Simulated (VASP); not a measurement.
# CsHgS3 in VASP: single point with PBE

Aim: the single point of CsHgS3 with PBE.

Everything below comes from runs of VASP 6.6.1. Logs are shortened: lines on timing, memory, paths and dates and some standing lists are left out, and cuts for length are marked.

## 1. The cell of the first run

The typed cell holds 10 atoms: a = 7.198 Å, b = 7.198 Å, c = 7.198 Å, α = 63.05°, β = 63.05°, γ = 63.05°.

## 2. Single point, PBE

Input file INCAR:

```
SYSTEM = CsHgS3
PREC     = Accurate       ! precision mode
ENCUT    = 520            ! plane-wave cutoff, eV
EDIFF    = 1E-6           ! SCF threshold, eV
ISMEAR   = 0              ! smearing method
SIGMA    = 0.1            ! smearing width, eV
LREAL    = .FALSE.        ! projectors in reciprocal space
LASPH    = .TRUE.         ! aspherical terms in the spheres
NELM     = 60             ! most SCF steps
ALGO     = Normal         ! electronic algorithm
ISIF     = 2              ! what is computed and relaxed
LWAVE    = .FALSE.        ! write WAVECAR
LCHARG   = .TRUE.         ! write CHGCAR
GGA      = PE             ! functional
LELF     = .TRUE.         ! ELF
LVHAR    = .TRUE.       
NBANDS   = 50             ! bands
```

Input file KPOINTS:

```
Automatic mesh
0
G
  6 6 6
  0 0 0
```

Input file POSCAR:

```
CsHgS3
1.0
    3.7636205691      2.1729273487      5.7376745532
   -3.7636205691      2.1729273487      5.7376745532
    0.0000000000     -4.3458546974      5.7376745532
Cs Hg S
2 2 6
Direct
    0.7500000000      0.7500000000      0.7500000000
    0.2500000000      0.2500000000      0.2500000000
    0.5000000000      0.5000000000      0.5000000000
    0.0000000000      0.0000000000      0.0000000000
    0.7499540139      0.2500000000      0.7500459861
    0.7500459861      0.7499540139      0.2500000000
    0.2500000000      0.7500459861      0.7499540139
    0.2500459861      0.7500000000      0.2499540139
    0.2499540139      0.2500459861      0.7500000000
    0.7500000000      0.2499540139      0.2500459861
```

Potentials or basis: VASP PAW PBE potentials, release 64 (Cs_sv, Hg, S).

The run is started by

```console
$ cat potpaw_PBE.64/Cs_sv/POTCAR potpaw_PBE.64/Hg/POTCAR potpaw_PBE.64/S/POTCAR > POTCAR
$ mpirun -np 1 vasp_std > vasp.out
```

OUTCAR:

```text
SYSTEM = CsHgS3
   PREC = Accurate
   ENCUT = 520
   EDIFF = 1E-6
   ISMEAR = 0
   LREAL = .FALSE.
   LASPH = .TRUE.
   NELM = 60
   ISIF = 2
   GGA = PE

 ion  position               nearest neighbor table
   1  0.750  0.750  0.750-
   2  0.250  0.250  0.250-
   3  0.500  0.500  0.500-   5 2.60   7 2.60   8 2.60  10 2.60   9 2.60   6 2.60
   4  0.000  0.000  0.000-   5 2.60   7 2.60   8 2.60  10 2.60   9 2.60   6 2.60
   5  0.750  0.250  0.750-   3 2.60   4 2.60
   6  0.750  0.750  0.250-   3 2.60   4 2.60
   7  0.250  0.750  0.750-   3 2.60   4 2.60
   8  0.250  0.750  0.250-   3 2.60   4 2.60
   9  0.250  0.250  0.750-   3 2.60   4 2.60
  10  0.750  0.250  0.250-   3 2.60   4 2.60

  LATTYP: Found a trigonal (rhomboedric) cell.
 ALAT       =     7.1977331382
 COS(alpha) =     0.4531727094

  Lattice vectors:

 A1 = (   3.7636205691,   2.1729273487,   5.7376745532)
 A2 = (  -3.7636205691,   2.1729273487,   5.7376745532)
 A3 = (   0.0000000000,  -4.3458546974,   5.7376745532)

Analysis of symmetry for initial positions (statically):
=====================================================================
 Subroutine PRICEL returns:
 Original cell was already a primitive cell.

 Routine SETGRP: Setting up the symmetry group for a
 trigonal (rhombohedral) supercell.

 Subroutine GETGRP returns: Found 12 space group operations
 (whereof  6 operations were pure point group operations)
 out of a pool of 12 trial point group operations.

The static configuration has the point symmetry S_6 .
 The point group associated with its full space group is D_3d.

Analysis of symmetry for dynamics (positions and initial velocities):
=====================================================================
 Subroutine PRICEL returns:
 Original cell was already a primitive cell.

 Routine SETGRP: Setting up the symmetry group for a
 trigonal (rhombohedral) supercell.

 Subroutine GETGRP returns: Found 12 space group operations
 (whereof  6 operations were pure point group operations)
 out of a pool of 12 trial point group operations.

The dynamic configuration has the point symmetry S_6 .
 The point group associated with its full space group is D_3d.

 Subroutine INISYM returns: Found 12 space group operations
 (whereof  6 operations are pure point group operations),
 and found     1 'primitive' translations

[... 116 lines left out ...]
   ISIF   =      2    stress and relaxation
   ISYM   =      2    0-nonsym 1-usesym 2-fastsym
   POTIM  = 0.5000    time-step for ionic-motion
   TEBEG  =    0.0;   TEEND  =   0.0 temperature during run
   PSTRESS=    0.0 pullay stress
   NELECT =      78.0000    total number of electrons
   NUPDOWN=      -1.0000    fix difference up-down
   EMIN   =  10.00;   EMAX   =-10.00  energy-range for DOS
   EFERMI =   0.00;   METHOD = LEGACY
   ISMEAR =     0;   SIGMA  =   0.10  broadening in eV -4-tet -1-fermi 0-gaus
   EFERMI_NEDOS =   21; number of points for ismear=-14 and -15
   IALGO  =     38    algorithm
   IMIX   =      4    mixing-type and parameters
     AMIX     =   0.40;   BMIX     =  1.00
     AMIX_MAG =   1.60;   BMIX_MAG =  1.00
  volume/ion in A,a.u.               =      28.15       189.99
  Fermi-wavevector in a.u.,A,eV,Ry     =   1.067236  2.016783 15.496924  1.138992
  Thomas-Fermi vector in A             =   2.202846
   LORBIT       =      0    0 simple, 1 ext, 2 COOP (PROOUT), +10 PAW based schemes
   GGA     = PE    functional components
   LHFCALC =     F    Hartree Fock is set to
   AEXX    =    0.0000 exact exchange contribution
   IVDW    =     0    specifies the selected vdW correction
   LEPSILON=     F    determine dielectric tensor
   LRPA    =     F    only Hartree local field effects (RPA)
 non-spin polarized calculation
 Gauss-broadening in eV      SIGMA  =   0.10
  energy-cutoff  :      520.00
  volume of cell :      281.54
 maximum number of plane-waves:      7608
 NGX is ok and might be reduce to    54

 number of electron      77.9999984 magnetization

 Free energy of the ion-electron system (eV)
  ---------------------------------------------------
  ext. energy  EPLUGINS =         0.00000000
  ---------------------------------------------------
  free energy    TOTEN  =       -25.43954273 eV

  energy without entropy =      -25.37783947  energy(sigma->0) =      -25.40869110

 E-fermi :   1.3213     XC(G=0):  -8.9725

 val. band max:        1.3141721797   @ k =  -0.3333   0.1667   0.1667
 cond. band min:       1.3233398632   @ k =   0.1667   0.1667   0.0000
 fundamental gap:      0.0091676835
 Fermi energy:         1.3212857681

 k-point     1 :       0.0000    0.0000    0.0000
  band No.  band energies     occupation
      1     -18.2501      2.00000
      2     -18.2289      2.00000
      3     -10.9234      2.00000
      4     -10.0030      2.00000
      5     -10.0030      2.00000
      6      -9.9532      2.00000
[... 1261 lines left out ...]
     49       8.7250      0.00000
     50       8.8024      0.00000

 [... further k-points ...]

------------------------ aborting loop because EDIFF is reached ----------------------------------------

  FORCE on cell =-STRESS in cart. coord.  units (eV):
  Direction    XX          YY          ZZ          XY          YZ          ZX
  --------------------------------------------------------------------------------------
  -------------------------------------------------------------------------------------
  Total        0.4173952      0.4173952      0.3629189      0.0000000     -0.0000000      0.0000000
  in kB        2.3753074      2.3753074      2.0652945      0.0000000     -0.0000000      0.0000000
  external PRESSURE =       2.2719697 kB  Pullay stress =       0.0000000 kB

 VOLUME and BASIS-vectors are now :
 -----------------------------------------------------------------------------
  energy-cutoff  :      520.00
  volume of cell :      281.54
      direct lattice vectors                 reciprocal lattice vectors
     3.763620569  2.172927349  5.737674553     0.132850799  0.076701445  0.058095546
    -3.763620569  2.172927349  5.737674553    -0.132850799  0.076701445  0.058095546
     0.000000000 -4.345854697  5.737674553     0.000000000 -0.153402889  0.058095546

 POSITION                                       TOTAL-FORCE (eV/Angst)
 -----------------------------------------------------------------------------------
      0.00000      0.00000     12.90977        -0.000000      0.000000      0.000000
      0.00000      0.00000      4.30326        -0.000000      0.000000      0.000000
      0.00000      0.00000      8.60651        -0.000000      0.000000      0.000000
      0.00000      0.00000      0.00000        -0.000000      0.000000      0.000000
      1.88164     -1.08676     10.04093         0.000074      0.000128      0.000000
      0.00035      2.17293     10.04093        -0.000148      0.000000      0.000000
     -1.88198     -1.08616     10.04093         0.000074     -0.000128      0.000000
     -1.88164      1.08676      7.17209        -0.000074     -0.000128      0.000000
     -0.00035     -2.17293      7.17209         0.000148      0.000000     -0.000000
      1.88198      1.08616      7.17209        -0.000074      0.000128      0.000000
 -----------------------------------------------------------------------------------
    total drift:                               -0.000000      0.000000      0.000000

  FREE ENERGIE OF THE ION-ELECTRON SYSTEM (eV)
  ---------------------------------------------------
  free  energy   TOTEN  =       -25.4395427307 eV

  energy  without entropy=      -25.3778394711  energy(sigma->0) =      -25.40869110
```

OSZICAR:

```text
N       E                     dE             d eps       ncg     rms          rms(c)
DAV:   1     0.537708783437E+03    0.53771E+03   -0.34580E+04  3200   0.137E+03
DAV:   2     0.160620463120E+02   -0.52165E+03   -0.50386E+03  3906   0.284E+02
DAV:   3    -0.283078749990E+02   -0.44370E+02   -0.43579E+02  3670   0.839E+01
DAV:   4    -0.291120522950E+02   -0.80418E+00   -0.80096E+00  3832   0.124E+01
DAV:   5    -0.291299301994E+02   -0.17878E-01   -0.17860E-01  3806   0.176E+00    0.145E+01
DAV:   6    -0.254558186421E+02    0.36741E+01   -0.14425E+01  3926   0.296E+01    0.183E+01
DAV:   7    -0.255191528436E+02   -0.63334E-01   -0.24990E+00  3766   0.858E+00    0.108E+01
DAV:   8    -0.254537339955E+02    0.65419E-01   -0.47342E-01  3982   0.517E+00    0.182E+00
DAV:   9    -0.254410272184E+02    0.12707E-01   -0.57482E-02  3840   0.190E+00    0.618E-01
DAV:  10    -0.254394046028E+02    0.16226E-02   -0.13711E-02  3716   0.705E-01    0.219E-01
DAV:  11    -0.254395325660E+02   -0.12796E-03   -0.27966E-03  3706   0.268E-01    0.678E-02
DAV:  12    -0.254395502382E+02   -0.17672E-04   -0.27983E-04  3988   0.148E-01    0.198E-02
DAV:  13    -0.254395448350E+02    0.54031E-05   -0.51255E-05  3626   0.620E-02    0.199E-02
DAV:  14    -0.254395426007E+02    0.22343E-05   -0.91392E-06  3572   0.147E-02    0.652E-03
DAV:  15    -0.254395427307E+02   -0.13005E-06   -0.91467E-07  2264   0.594E-03
   1 F= -.25439543E+02 E0= -.25408691E+02  d E =-.617033E-01
```

Wall time 14 min (1 thread of Intel Xeon 8481C, shared host); peak memory 0.64 GiB.

What came out:

| Property | Result |
| --- | --- |
| Free energy | -25.4395 eV |
| Pressure | 0.2 GPa |
| Band gap on the k mesh | zero (bands 39 and 40 overlap by 0.60 eV) |

Levels at points of the mesh, in eV from the Fermi level:
```tsv
k point	band 36	band 37	band 38	band 39	band 40	band 41	band 42	band 43
(0.00, 0.00, 0.00)	-0.10	-0.10	0.14	0.37	0.37	0.41	1.32	1.32
(0.50, 0.00, 0.00)	-0.81	-0.10	-0.10	0.22	0.22	0.36	0.36	2.79
(0.50, 0.50, 0.00)	-0.67	-0.60	-0.49	-0.42	-0.23	0.35	1.30	3.82
(0.50, 0.50, 0.50)	-0.93	-0.20	-0.20	0.08	0.08	0.08	0.08	2.79
```

Caveat: spin-orbit coupling is left out, which moves the levels of the heavy elements.
